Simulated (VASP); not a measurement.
# Si5H3O in VASP: a series of runs, part 2 of 2

VASP 6.6.1.

**3. Single point, PBE+D4**

Contents of INCAR:

```
SYSTEM = Si5H3O
  PREC = Accurate
  ENCUT = 520
  EDIFF = 1E-6
  ISMEAR = 0
  SIGMA = 0.03
  LREAL = Auto
  LASPH = .True.
  NELM = 120
  ALGO = Normal
  ISIF = 2
  LWAVE = .False.
  LCHARG = .False.
  GGA = PE
  IVDW = 13
  NBANDS = 158
  GGA_COMPAT = .False.
  NELMDL = -8
```

Contents of KPOINTS:

```
regular mesh
0
Gamma
  1 1 1
  0 0 0
```

Contents of POSCAR:

```
Si5H3O
1.0
    7.6805938572      7.6805938572      0.0000000000
   -7.6805938572      7.6805938572      0.0000000000
    0.0000000000      0.0000000000     24.0699000000
Si H O
40 24 8
Direct
    0.7043143900      0.2952736800      0.3603371500
    0.7949723000      0.7041088600      0.3602770600
    0.0449647700      0.9541014400      0.3602712200
    0.2948963400      0.2039214000      0.3602890100
    0.9535500900      0.5446692000      0.3602676200
    0.2042808800      0.7953990600      0.3603766000
    0.4537145100      0.0447174100      0.3602383900
    0.5450616700      0.4540446600      0.3603271300
    0.8699639000      0.3793740100      0.3099352900
    0.8793709300      0.8701284800      0.3102051200
    0.1292402600      0.1201766500      0.3101566700
    0.3793290600      0.3701375400      0.3103178600
    0.1203094400      0.6291894500      0.3106030600
    0.3699819700      0.8793907100      0.3099583700
    0.6202958900      0.1292163200      0.3104893000
    0.6292452300      0.6202043000      0.3102171300
    0.0002161300      0.2502327200      0.2574242200
   -0.0001632400      0.7493762400      0.2500648900
    0.2494586000     -0.0002476300      0.2497831500
    0.4997237800      0.2494889000      0.2500672400
    0.2501909200      0.5002316400      0.2576116200
    0.5001979400      0.7502022200      0.2574483600
    0.7501907000      0.0002278900      0.2575437600
    0.7494189500      0.4997910700      0.2497970800
    0.8751411900      0.1251478800      0.1994715300
    0.8747475500      0.6247344500      0.1952404600
    0.1245820200      0.8745511100      0.1952322600
    0.3747471900      0.1247495400      0.1952353600
    0.1252252400      0.3752398200      0.1994891200
    0.3751289000      0.6251353100      0.1994944600
    0.6251889100      0.8752055500      0.1994790900
    0.6245592500      0.3745851000      0.1952376700
    0.7500000000      0.2500000000      0.1416250200
    0.7500000000      0.7500000000      0.1416250200
    0.0000000000      0.0000000000      0.1416250200
    0.2500000000      0.2500000000      0.1416250200
    0.0000000000      0.5000000000      0.1416250200
    0.2500000000      0.7500000000      0.1416250200
    0.5000000000      0.0000000000      0.1416250200
    0.5000000000      0.5000000000      0.1416250200
    0.8266281900      0.3266281900      0.1038641600
    0.6733718100      0.1733718100      0.1038641600
    0.8266281900      0.8266281900      0.1038641600
    0.6733718100      0.6733718100      0.1038641600
    0.0766281900      0.0766281900      0.1038641600
    0.9233718100      0.9233718100      0.1038641600
    0.3266281900      0.3266281900      0.1038641600
    0.1733718100      0.1733718100      0.1038641600
    0.0766281900      0.5766281900      0.1038641600
    0.9233718100      0.4233718100      0.1038641600
    0.3266281900      0.8266281900      0.1038641600
    0.1733718100      0.6733718100      0.1038641600
    0.5766281900      0.0766281900      0.1038641600
    0.4233718100      0.9233718100      0.1038641600
    0.5766281900      0.5766281900      0.1038641600
    0.4233718100      0.4233718100      0.1038641600
    0.7996212700      0.3006029400      0.4440561900
    0.7986308800      0.7984724200      0.4443644500
    0.0492095700      0.0466873400      0.4447371800
    0.2983810000      0.2968937200      0.4447593400
    0.0423552700      0.5481427300      0.4457248600
    0.2996218100      0.8010321700      0.4440919500
    0.5439633300      0.0480711900      0.4453666000
    0.5495429100      0.5465688800      0.4448295200
    0.7384020500      0.2501181900      0.4254584600
    0.7489657200      0.7371008300      0.4254385000
   -0.0016961500      0.9871171800      0.4253127700
    0.2485199400      0.2362653600      0.4254522600
    0.9847422700      0.4968087700      0.4253540100
    0.2382861700      0.7505772500      0.4255552500
    0.4855185300     -0.0029000100      0.4253058100
    0.4986890400      0.4869509400      0.4254179700
```

Potentials or basis: VASP PAW PBE potentials, release 64 (Si, H, O).

Started as:

```console
$ cat potpaw_PBE.64/Si/POTCAR potpaw_PBE.64/H/POTCAR potpaw_PBE.64/O/POTCAR > POTCAR
$ mpirun -np 1 vasp_gam > vasp.out
```

OUTCAR:

```text
SYSTEM = Si5H3O
   PREC = Accurate
   ENCUT = 520
   EDIFF = 1E-6
   ISMEAR = 0
   LREAL = Auto
   LASPH = .True.
   NELM = 120
   ISIF = 2
   GGA = PE
   IVDW = 13
   NELMDL = -8

 ion  position               nearest neighbor table
   1  0.704  0.295  0.360-  65 1.68  15 2.35   9 2.35   8 2.44
   2  0.795  0.704  0.360-  66 1.68  16 2.35  10 2.35   5 2.44
   3  0.045  0.954  0.360-  67 1.68  10 2.35  11 2.36   6 2.44
   4  0.295  0.204  0.360-  68 1.68  11 2.35  12 2.36   7 2.44
   5  0.954  0.545  0.360-  69 1.69   9 2.35  13 2.36   2 2.44
   6  0.204  0.795  0.360-  70 1.68  13 2.35  14 2.35   3 2.44
[... 56 lines left out ...]
  63  0.544  0.048  0.445-  71 0.97
  64  0.550  0.547  0.445-  72 0.97
  65  0.738  0.250  0.425-  57 0.97   1 1.68
  66  0.749  0.737  0.425-  58 0.97   2 1.68
  67  0.998  0.987  0.425-  59 0.97   3 1.68
  68  0.249  0.236  0.425-  60 0.97   4 1.68
  69  0.985  0.497  0.425-  61 0.97   5 1.69
  70  0.238  0.751  0.426-  62 0.97   6 1.68
  71  0.486  0.997  0.425-  63 0.97   7 1.69
  72  0.499  0.487  0.425-  64 0.97   8 1.68

  LATTYP: Found a simple tetragonal cell.
 ALAT       =    10.8619999999
 C/A-ratio  =     2.2159731173

  Lattice vectors:
[... 304 lines left out ...]
  band No.  band energies     occupation
      1     -21.9365      2.00000
      2     -21.9157      2.00000
      3     -21.9016      2.00000
      4     -21.8954      2.00000
      5     -21.8845      2.00000
      6     -21.8797      2.00000
[... 120 lines left out ...]
    127       0.7707      0.00000
    128       1.0705      0.00000
 [bands above 128 left out]

------------------------ aborting loop because EDIFF is reached ----------------------------------------

  DFT-D4 for vdW energy calculation

  Edisp (eV):  -11.31749

  FORCE on cell =-STRESS in cart. coord.  units (eV):
  Direction    XX          YY          ZZ          XY          YZ          ZX
  --------------------------------------------------------------------------------------
  -------------------------------------------------------------------------------------
  Total      -3.44420    23.19150    -1.27026    -0.00110     0.47271     0.01201
  in kB      -1.94314    13.08415    -0.71665    -0.00062     0.26669     0.00678
  external pressure =        3.47 kB  Pullay stress =        0.00 kB

 VOLUME and BASIS-vectors are now :
 -----------------------------------------------------------------------------
  energy-cutoff  :      520.00
  volume of cell :     2839.84
      direct lattice vectors                 reciprocal lattice vectors
     7.680593857  7.680593857  0.000000000     0.065099133  0.065099133  0.000000000
    -7.680593857  7.680593857  0.000000000    -0.065099133  0.065099133  0.000000000
     0.000000000  0.000000000 24.069900000     0.000000000  0.000000000  0.041545665

 POSITION                                       TOTAL-FORCE (eV/Angst)
 -----------------------------------------------------------------------------------
      3.14168      7.67743      8.67328         0.021827     -0.017953     -0.061378
      0.69789     11.51383      8.67183        -0.021755     -0.016529     -0.051553
     -6.98271      7.67342      8.67169        -0.021198     -0.019216     -0.058945
      0.69874      3.83122      8.67212        -0.018708     -0.012501     -0.052847
      3.14045     11.50721      8.67161         0.021741     -0.012571     -0.052338
     -4.54014      7.67814      8.67423         0.020424     -0.017332     -0.058161
[... 64 lines left out ...]
     -3.92925     11.38739     10.23707        -0.012874     -0.054779     -0.046036
      0.09016      7.57030     10.23977         0.009121     -0.058161     -0.038294
 -----------------------------------------------------------------------------------
    total drift:                                0.002703      0.024362     -0.036271

  FREE ENERGIE OF THE ION-ELECTRON SYSTEM (eV)
  ---------------------------------------------------
  free  energy   TOTEN  =      -366.2693146664 eV

  energy  without entropy=     -366.2693146664  energy(sigma->0) =     -366.26931467
```

OSZICAR:

```text
N       E                     dE             d eps       ncg     rms          rms(c)
DAV:   1     0.162656454421E+04    0.16266E+04   -0.90916E+04   324   0.116E+03
DAV:   2    -0.105951419516E+03   -0.17325E+04   -0.16543E+04   402   0.231E+02
DAV:   3    -0.366968050979E+03   -0.26102E+03   -0.25860E+03   440   0.910E+01
[... 27 lines left out ...]
DAV:  31    -0.354951820397E+03   -0.10852E-04   -0.29908E-07   272   0.139E-03    0.873E-04
DAV:  32    -0.354951823227E+03   -0.28295E-05   -0.13343E-07   256   0.104E-03    0.503E-04
DAV:  33    -0.354951824495E+03   -0.12681E-05   -0.22431E-08   240   0.677E-04    0.301E-04
DAV:  34    -0.354951826428E+03   -0.19330E-05   -0.20686E-08   244   0.590E-04    0.393E-04
DAV:  35    -0.354951827036E+03   -0.60786E-06    0.31833E-08   256   0.309E-04
   1 F= -.36626931E+03 E0= -.36626931E+03  d E =-.129600E-21
```

It took 40 min on 1 thread of Intel Xeon 8259CL, shared host; peak memory 1.9 GiB.

Results:

- Free energy: -366.2693 eV
- Largest force: 0.285 eV/Å
- Band gap on the k mesh: 1.33 eV
- Dispersion energy per atom: -0.157 eV

Forces on the atoms (eV/Å):
```
Si   0.022 -0.018 -0.061
Si  -0.022 -0.017 -0.052
Si  -0.021 -0.019 -0.059
Si  -0.019 -0.013 -0.053
Si   0.022 -0.013 -0.052
Si   0.020 -0.017 -0.058
Si   0.026 -0.014 -0.051
Si  -0.021 -0.017 -0.056
Si   0.001  0.001 -0.024
Si   0.000  0.002 -0.028
Si  -0.002  0.002 -0.024
Si   0.001  0.001 -0.029
Si  -0.001  0.001 -0.030
Si   0.001  0.001 -0.022
Si  -0.001  0.002 -0.029
Si  -0.001  0.002 -0.024
Si   0.000 -0.002 -0.005
Si   0.001 -0.001  0.001
Si   0.000 -0.001  0.001
Si   0.001 -0.001  0.000
Si   0.000 -0.001 -0.007
Si   0.001 -0.001 -0.005
Si   0.000 -0.001 -0.005
Si  -0.001 -0.001  0.002
Si   0.000 -0.001  0.016
Si   0.000  0.003  0.013
Si  -0.001  0.001  0.014
Si   0.000  0.003  0.013
Si   0.000  0.001  0.016
Si   0.000 -0.002  0.015
Si   0.000 -0.001  0.016
Si   0.000  0.000  0.013
Si   0.213 -0.004 -0.052
Si  -0.214  0.010 -0.051
Si  -0.213 -0.014 -0.052
Si  -0.216  0.011 -0.051
Si   0.215  0.001 -0.052
Si   0.217 -0.004 -0.053
Si   0.214  0.001 -0.053
Si  -0.217 -0.014 -0.052
H    0.063 -0.272  0.038
H    0.074  0.272  0.036
H   -0.066 -0.273  0.036
H   -0.072  0.271  0.038
H   -0.062 -0.271  0.040
H   -0.076  0.273  0.034
H   -0.066 -0.273  0.036
H   -0.073  0.271  0.038
H    0.064 -0.272  0.037
H    0.074  0.272  0.037
H    0.064 -0.272  0.038
H    0.075  0.272  0.036
H    0.065 -0.272  0.037
H    0.073  0.272  0.037
H   -0.063 -0.271  0.040
H   -0.076  0.273  0.035
H    0.024  0.076  0.088
H   -0.024  0.074  0.086
H   -0.023  0.071  0.089
H   -0.022  0.071  0.082
H    0.020  0.064  0.083
H    0.024  0.074  0.087
H    0.021  0.071  0.087
H   -0.023  0.075  0.090
O   -0.013 -0.061 -0.036
O    0.013 -0.055 -0.044
O    0.012 -0.054 -0.037
O    0.007 -0.053 -0.037
O   -0.006 -0.044 -0.040
O   -0.010 -0.062 -0.040
O   -0.013 -0.055 -0.046
O    0.009 -0.058 -0.038
```

Caveat: the k points lie up to 0.58 Å⁻¹ apart.
